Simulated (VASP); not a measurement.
Input of a VASP 6.6.1 run:

File INCAR:

```
SYSTEM = TiSn
PREC = Accurate
ENCUT = 520
EDIFF = 1E-6
ISMEAR = -1
SIGMA = 0.05
LREAL = .False.
LASPH = .True.
NELM = 60
ALGO = Fast
ISIF = 2
LWAVE = .False.
LCHARG = .False.
GGA = PE
NBANDS = 20
```

File KPOINTS:

```
regular mesh
0
Gamma
  8 8 8
  0 0 0
```

POSCAR

```
TiSn
1.0
    0.0000000000      2.8005500000      2.8005500000
    2.8005500000      0.0000000000      2.8005500000
    2.8005500000      2.8005500000      0.0000000000
Ti Sn
1 1
Direct
    0.0089160000     -0.0072300000     -0.0059980000
    0.5031900000      0.4973620000      0.5021440000
```

Potentials or basis: VASP PAW PBE potentials, release 64 (Ti_sv, Sn_d).

The run is started by

```sh
$ cat potpaw_PBE.64/Ti_sv/POTCAR potpaw_PBE.64/Sn_d/POTCAR > POTCAR
$ mpirun -np 1 vasp_std > vasp.out
```

(1) Estimate the largest force.

(2) Predict the band gap on the k mesh.

(3) What does it give for the pressure?

Results:

(1) 0.265 eV/Å.

(2) zero (bands 13 and 14 overlap by 0.34 eV).

(3) 0.0 GPa.

Caveat: the cell differs from its parent crystal (atoms moved at random); spin-orbit coupling is left out, which moves the levels of the heavy elements.

Cost: the PBE single point behind this (2 atoms in its input) took 9.5 min of wall time on one MPI rank of Intel Xeon Platinum 8259CL (Skylake/Cascade Lake). The host was shared with other jobs.
